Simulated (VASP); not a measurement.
A run of VASP 6.6.1 is set up as follows.

INCAR

```
SYSTEM = BaBe3
PREC = Accurate
ENCUT = 600
EDIFF = 1E-6
ISMEAR = 0
SIGMA = 0.1
LREAL = .False.
LASPH = .True.
NELM = 120
ALGO = Normal
ISIF = 2
LWAVE = .False.
LCHARG = .False.
GGA = PE
NBANDS = 16
GGA_COMPAT = .False.
```

Contents of KPOINTS:

```
regular mesh
0
Gamma
  4 4 4
  0 0 0
```

File POSCAR:

```
BaBe3
1.0
    0.0000000000      3.3312202643      3.3312202643
    3.3312202643      0.0000000000      3.3312202643
    3.3312202643      3.3312202643      0.0000000000
Ba Be
1 3
Direct
    0.0000000000      0.0000000000      0.0000000000
    0.5000000000      0.5000000000      0.5000000000
    0.2500000000      0.2500000000      0.2500000000
    0.7500000000      0.7500000000      0.7500000000
```

Potentials or basis: VASP PAW PBE potentials, release 64 (Ba_sv, Be).

Run with:

```sh
$ cat potpaw_PBE.64/Ba_sv/POTCAR potpaw_PBE.64/Be/POTCAR > POTCAR
$ mpirun -np 1 vasp_std > vasp.out
```

(1) Predict the band gap on the k mesh.

(2) Predict the pressure.

Results:

(1) zero (bands 8 and 9 overlap by 0.70 eV).

(2) 0.1 GPa.

Caveat: the k points lie up to 0.41 Å⁻¹ apart, too coarse for converged energies and pressures of a metal; spin-orbit coupling is left out, which moves the levels of the heavy elements.

The PBE single point behind this (4 atoms in its input) took 18 s (wall time) on one MPI rank of Intel Xeon 8481C. The host was shared with other jobs, which can slow a run.
